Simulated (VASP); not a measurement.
Wanted: the native input for a VASP 6.6.1 run.

```yaml
Task: single point
Functional: r2SCAN
Potentials_or_basis: VASP PAW PBE potentials, release 64 (Ga_d, As)
Cutoff: 520 eV
k_mesh: 2 × 2 × 2
Occupations: fermi-dirac, width 0.086 eV
Spin: no spin polarisation
Dipole_correction: no
Further_INCAR_settings: LREAL = Auto; ALGO = Normal; EDIFF = 1e-06; NBANDS = 86
```

The system is GaAs.

```
Ga As
1.0
     6.65734    0.00000    0.00000
     0.00000    6.65734    0.00000
     0.00000    0.00000    6.65734
Ga As
8 8
Direct
  0.99018 0.99588 0.00333
  0.00146 0.99235 0.49361
  0.00894 0.50298 0.99834
  0.00315 0.50261 0.49137
  0.49451 0.99044 0.00535
  0.49667 0.00222 0.50141
  0.49748 0.49990 0.99853
  0.50097 0.50229 0.50607
  0.24916 0.25548 0.25126
  0.24231 0.24807 0.74501
  0.25513 0.75305 0.24939
  0.25172 0.74059 0.75380
  0.74243 0.25409 0.24865
  0.75798 0.25657 0.75468
  0.75100 0.74860 0.24736
  0.75644 0.75411 0.75170
```

These files were run (other wordings do the same):

POSCAR

```
GaAs
1.0
    6.6573374308      0.0000000000      0.0000000000
    0.0000000000      6.6573374308      0.0000000000
    0.0000000000      0.0000000000      6.6573374308
Ga As
8 8
Direct
   -0.0098154856     -0.0041238709      0.0033292589
    0.0014639486     -0.0076490039      0.4936144569
    0.0089412623      0.5029829169     -0.0016595223
    0.0031481054      0.5026060395      0.4913677629
    0.4945052034     -0.0095623815      0.0053540924
    0.4966740885      0.0022171026      0.5014148726
    0.4974778632      0.4998963977     -0.0014705579
    0.5009737053      0.5022936023      0.5060680843
    0.2491635759      0.2554788634      0.2512629136
    0.2423099350      0.2480685435      0.7450125597
    0.2551290238      0.7530455009      0.2493873891
    0.2517222564      0.7405948776      0.7537980540
    0.7424348024      0.2540903203      0.2486488055
    0.7579776528      0.2565672865      0.7546769339
    0.7509981358      0.7485980772      0.2473612037
    0.7564358953      0.7541088389      0.7516957120
```

INCAR.step1

```
PREC     = Accurate       # precision mode
ENCUT    = 520            # plane-wave cutoff, eV
ISMEAR   = -1             # smearing method
SIGMA    = 0.086          # smearing width, eV
LREAL    = Auto         
LASPH    = True           # aspherical terms in the spheres
NELM     = 60             # most SCF steps
NBANDS   = 86             # bands
GGA      = PE             # functional
ALGO     = Normal         # electronic algorithm
EDIFF    = 1E-4           # SCF threshold, eV
LWAVE    = True           # write WAVECAR
LCHARG   = False          # write CHGCAR
```

INCAR.step2

```
PREC     = Accurate       # precision mode
ENCUT    = 520            # plane-wave cutoff, eV
EDIFF    = 1E-6           # SCF threshold, eV
ISMEAR   = -1             # smearing method
SIGMA    = 0.086          # smearing width, eV
LREAL    = Auto         
LASPH    = True           # aspherical terms in the spheres
NELM     = 60             # most SCF steps
ALGO     = Normal         # electronic algorithm
ISIF     = 2              # what is computed and relaxed
LWAVE    = False          # write WAVECAR
LCHARG   = False          # write CHGCAR
METAGGA  = R2SCAN         # meta-GGA
LMIXTAU  = True         
NBANDS   = 86             # bands
ISTART   = 1
```

KPOINTS

```
Automatic mesh
0
Gamma
  2 2 2
```

Potentials or basis: VASP PAW PBE potentials, release 64 (Ga_d, As).

Run with:

```sh
$ cat potpaw_PBE.64/Ga_d/POTCAR potpaw_PBE.64/As/POTCAR > POTCAR
$ cp INCAR.step1 INCAR
$ mpirun -np 1 vasp_std > vasp.out
$ cp INCAR.step2 INCAR
$ mpirun -np 1 vasp_std > vasp.out
```

Results of the run:

The pressure is 0.2 GPa and the largest force is 0.222 eV/Å. The band gap on the k mesh is zero (band 72 reaches 7.35 eV, above the bottom of band 73 at 6.05 eV).

Caveat: the k points lie up to 0.47 Å⁻¹ apart; the PAW data sets were made with another functional, which shifts forces and pressure a little.

Run time: 6.1 min on 1 thread of Intel(R) Xeon(R) 6975P-C (Granite Rapids) (shared host), peak memory 0.42 GiB.
